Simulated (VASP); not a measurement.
Runs of VASP 6.6.1 on MgSe. The structure is that of space group Pm-3m (No. 221), or close to it. The cells are those of the table. 

```tsv
cell	k mesh	smearing	gap on the mesh (eV)	pressure (GPa)
a = 3.274 Å, 2 atoms	6 × 6 × 6	gaussian 0.05 eV	none	(b)
a = 3.338 Å, 2 atoms	6 × 6 × 6	gaussian 0.05 eV	none	(a)
a = 3.380 Å, 2 atoms	6 × 6 × 6	gaussian 0.05 eV	none	-0.3
a = 3.444 Å, 2 atoms	12 × 12 × 12	fermi-dirac 0.15 eV	none	-3.9
a = 3.234 Å, 2 atoms	14 × 14 × 14	fermi-dirac 0.15 eV	none	10.5
```

Alike in all rows: task single point; level LDA; potentials or basis VASP PAW LDA potentials, release 64 (Mg, Se); no spin polarisation; cutoff (eV) 600.

Fill in the values left out.

(a) 2.1; (b) 6.9.

Caveats: the cell stands under pressure (at least some runs); the cell stands under tension (at least some runs); semilocal functionals underestimate gaps, and a narrow one can read as zero (at least some runs).

A k mesh can miss the band edges, and the runs leave out spin-orbit coupling on Se.

A gap of «none» marks levels without a gap at the run's occupations.

Run times: 5 timed runs behind this (LDA single point; inputs of 2 atoms) took 12 to 49 s of wall time each (median 17 s), on one MPI rank of Intel Xeon Platinum 8259CL (Skylake/Cascade Lake). Launch command: `mpirun -np 1 vasp_std > vasp.out`. The hosts were shared with other jobs, which can slow a run.
